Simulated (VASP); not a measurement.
A run of VASP 6.6.1 is set up as follows.

The input INCAR:

```
  PREC = Accurate
  ENCUT = 750
  EDIFF = 1E-6
  ISMEAR = 0
  SIGMA = 0.01
  LREAL = False
  LASPH = True
  NELM = 120
  ALGO = Normal
  ISIF = 2
  LWAVE = False
  LCHARG = False
  GGA = PE
  NBANDS = 12
  GGA_COMPAT = False
```

Contents of KPOINTS:

```
Automatic mesh
0
Gamma
  10 10 10
```

POSCAR

```
LiF
1.0
    0.0000000000      2.0473080742      2.0473080742
    2.0473080742      0.0000000000      2.0473080742
    2.0473080742      2.0473080742      0.0000000000
Li F
1 1
Direct
    0.0000000000      0.0000000000      0.0000000000
    0.5000000000      0.5000000000      0.5000000000
```

Potentials or basis: VASP PAW PBE potentials, release 64 (Li_sv, F).

Launch:

```sh
$ cat potpaw_PBE.64/Li_sv/POTCAR potpaw_PBE.64/F/POTCAR > POTCAR
$ mpirun -np 1 vasp_std > vasp.out
```

**Question.** Estimate the band gap on the k mesh.

**Answer.** 8.65 eV.

**Question.** Estimate the pressure.

**Answer.** -1.9 GPa.

A k mesh can miss the band edges.

Cost: the PBE single point behind this (2 atoms in its input) needed 14 s (wall time) on one MPI rank of Intel Xeon (Emerald Rapids). The host was shared, so the time is rough.
